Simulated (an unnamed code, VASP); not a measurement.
# One calculation of MgSe, two programs

```
Mg Se
1.0
     0.00000    2.96465    2.96465
     2.96465    0.00000    2.96465
     2.96465    2.96465    0.00000
Mg Se
1 1
Direct
  0.00000 0.00000 0.00000
  0.25000 0.25000 0.25000
```

Alike in both runs: task single point; functional PBEsol; k mesh 8 × 8 × 8; occupations gaussian, width 0.02 eV; no spin polarisation.

|  | VASP | unnamed code |
| --- | --- | --- |
| version | VASP 6.6.1 | unnamed code |
| potentials or method | VASP PAW PBE potentials, release 64 (Mg, Se) | scalar-relativistic, plane waves, PAW |
| plane-wave cutoff (eV) | 600 | 420 |
| valence electrons in the cell | 8 | 26 |

```tsv
	VASP	unnamed code	unnamed code less VASP
gap on the k mesh at the Fermi level (eV)	2.54	2.54	-0.002
least direct gap on the mesh (eV)	2.54	2.54	-0.002
pressure (GPa)	0.2	0.2	0.00
```

VASP's potentials were made for PBE, not for PBEsol, and the unnamed code warns of the same on its side. The functional is the same, so the differences come from potentials, cutoffs and numerics. VASP's potentials hold 8 valence electrons a cell and the unnamed code's 26, so a difference there can come from the potentials and not from the codes.

Time and hardware:

- unnamed code: 4.5 s of wall time on 2 threads of an Intel Xeon Platinum 8259CL (Skylake/Cascade Lake), started by `dft run input.yaml --threads 2 --pin off --max-ram 5120MiB --backend cpu --events-out ev --progress --plain --runs-dir out`.

Each run was timed once on a host shared with other jobs, which can slow it. A run may also have computed things that aren't shown. The unnamed code was a development build. These times show the scale of the cost.
